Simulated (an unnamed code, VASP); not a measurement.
# Cu6H: VASP beside the unnamed code

INCAR

```
SYSTEM = Cu6H
ALGO = Fast
DIPOL = 0.5 0.5 0.297
EDIFF = 1E-6
ENCUT = 520
GGA = PE
IDIPOL = 3
ISIF = 2
ISMEAR = 0
LASPH = .True.
LCHARG = .False.
LDIPOL = .True.
LREAL = .False.
LWAVE = .False.
NBANDS = 80
NELM = 60
PREC = Accurate
SIGMA = 0.1
```

Contents of KPOINTS:

```
k-points
0
Gamma
  5 5 1
  0 0 0
```

POSCAR

```
Cu6H
1.0
    5.1332392722      0.0000000000      0.0000000000
    0.0000000000      5.1332392722      0.0000000000
    0.0000000000      0.0000000000     21.5289058579
Cu H
12 2
Direct
    0.2500000000      0.2500000000      0.1857967157
    0.2500000000      0.7500000000      0.1857967157
    0.7500000000      0.2500000000      0.1857967157
    0.7500000000      0.7500000000      0.1857967157
    0.0000000000      0.0000000000      0.2677566944
    0.0000000000      0.5000000000      0.2677566944
    0.5000000000      0.0000000000      0.2677566944
    0.5000000000      0.5000000000      0.2677566944
    0.2500000000      0.2500000000      0.3497114952
    0.2500000000      0.7500000000      0.3497114952
    0.7500000000      0.2500000000      0.3497114952
    0.7500000000      0.7500000000      0.3497114952
    0.1604853728      1.0000000000      0.4704793604
    0.3395146272      1.0000000000      0.4704793604
```

Input for the unnamed code:

```yaml
crystal:
  lattice:
    - [5.1332392722, 0.0, 0.0]
    - [0.0, 5.1332392722, 0.0]
    - [0.0, 0.0, 21.5289058579]
  atoms:
    - { symbol: Cu, position: [0.25, 0.25, 0.1857967157] }
    - { symbol: Cu, position: [0.25, 0.75, 0.1857967157] }
    - { symbol: Cu, position: [0.75, 0.25, 0.1857967157] }
    - { symbol: Cu, position: [0.75, 0.75, 0.1857967157] }
    - { symbol: Cu, position: [0.0, 0.0, 0.2677566944] }
    - { symbol: Cu, position: [0.0, 0.5, 0.2677566944] }
    - { symbol: Cu, position: [0.5, 0.0, 0.2677566944] }
    - { symbol: Cu, position: [0.5, 0.5, 0.2677566944] }
    - { symbol: Cu, position: [0.25, 0.25, 0.3497114952] }
    - { symbol: Cu, position: [0.25, 0.75, 0.3497114952] }
    - { symbol: Cu, position: [0.75, 0.25, 0.3497114952] }
    - { symbol: Cu, position: [0.75, 0.75, 0.3497114952] }
    - { symbol: H, position: [0.1604853728, 1.0, 0.4704793604] }
    - { symbol: H, position: [0.3395146272, 1.0, 0.4704793604] }
basis:
  ecutwfc: 420
kpoints:
  mp_grid: { grid: [5, 5, 1] }
hamiltonian:
  xc: pbe
scf:
  occupations: { method: gaussian, width: 0.1 }
output:
  forces: true
  eigenvalues: true
efield:
  axis: 3
  dipole_correction: true
  ramp_width: 0.04
```

Alike in both runs: task single point; functional PBE; k mesh 5 × 5 × 1; occupations gaussian, width 0.1 eV; no spin polarisation.

|  | VASP | unnamed code |
| --- | --- | --- |
| version | VASP 6.6.1 | unnamed code |
| potentials or method | VASP PAW PBE potentials, release 64 (Cu, H) | scalar-relativistic, plane waves, PAW |
| plane-wave cutoff (eV) | 520 | 420 |
| valence electrons in the cell | 134 | 230 |

```csv
,VASP,unnamed code,unnamed code less VASP
gap on the k mesh at the Fermi level (eV),none,none,-
rms of the force components (eV/Å),0.739,0.739,-0.0001
```

Atom by atom the forces differ by 0.011 eV/Å (rms over components). A gap of «none» marks a metal or a gap that the smearing closes. VASP's potentials hold 134 valence electrons a cell and the unnamed code's 230, so a difference there can come from the potentials and not from the codes.

Cost of the runs:

- unnamed code: 19 s of wall time on 4 threads of an Arm Neoverse V2, started by `dft run input.yaml --threads 4 --pin off --max-ram 12288MiB --backend cpu --events-out ev --progress --plain --runs-dir out`.

Each time is that of a single run on a host shared with other jobs, which can slow it. A run may also have computed things that aren't shown. The unnamed code was a development build. These times show the scale of the cost.
